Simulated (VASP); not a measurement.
A run of VASP 6.6.1 is set up as follows.

INCAR

```
PREC     = Accurate       # precision mode
ENCUT    = 520            # plane-wave cutoff, eV
EDIFF    = 1E-7           # SCF threshold, eV
ISMEAR   = -1             # smearing method
SIGMA    = 0.02           # smearing width, eV
LREAL    = False          # projectors in reciprocal space
LASPH    = True           # aspherical terms in the spheres
NELM     = 100            # most SCF steps
ALGO     = Normal         # electronic algorithm
ISIF     = 2              # what is computed and relaxed
LWAVE    = False          # write WAVECAR
LCHARG   = False          # write CHGCAR
GGA      = PE             # functional
NBANDS   = 22             # bands
```

File KPOINTS:

```
Automatic mesh
0
Gamma
  10 10 4
```

File POSCAR:

```
F
1.0
    2.5112185160     -1.6304914466      0.1027353268
    2.5112185160      1.6304914466      0.1027353268
   -0.3011689780      0.0000000000      6.4767010582
F
4
Direct
    0.5962741259      0.9035515052      0.5965946784
    0.0964484948      0.4037258741      0.9034053216
    0.4037258741      0.0964484948      0.4034053216
    0.9035515052      0.5962741259      0.0965946784
```

Potentials or basis: VASP PAW PBE potentials, release 64 (F).

The run is started by

```console
$ cat potpaw_PBE.64/F/POTCAR > POTCAR
$ mpirun -np 1 vasp_std > vasp.out
```

Question: Estimate the pressure.

Answer: 4.7 GPa.

Question: What does it give for the largest force?

Answer: 1.006 eV/Å.

Stress tensor (GPa, compression positive):
```
 1.98  0.00 -0.30
 0.00  3.70  0.00
-0.30  0.00  8.55
```

Caveat: the cell differs from its parent crystal (uniaxial x strain +2.1%); the stress differs along the axes, from 2 to 9 GPa; this functional lacks dispersion, which holds the molecules together, so the pressure and a relaxed volume are unreliable; forces of over 1 eV/Å act on the atoms, so gaps and moduli don't describe the material at rest.

Cost: the PBE single point behind this (4 atoms in its input) needed 2.6 min of wall time on one MPI rank of Intel Xeon 8259CL. The host was shared, so the time is rough.
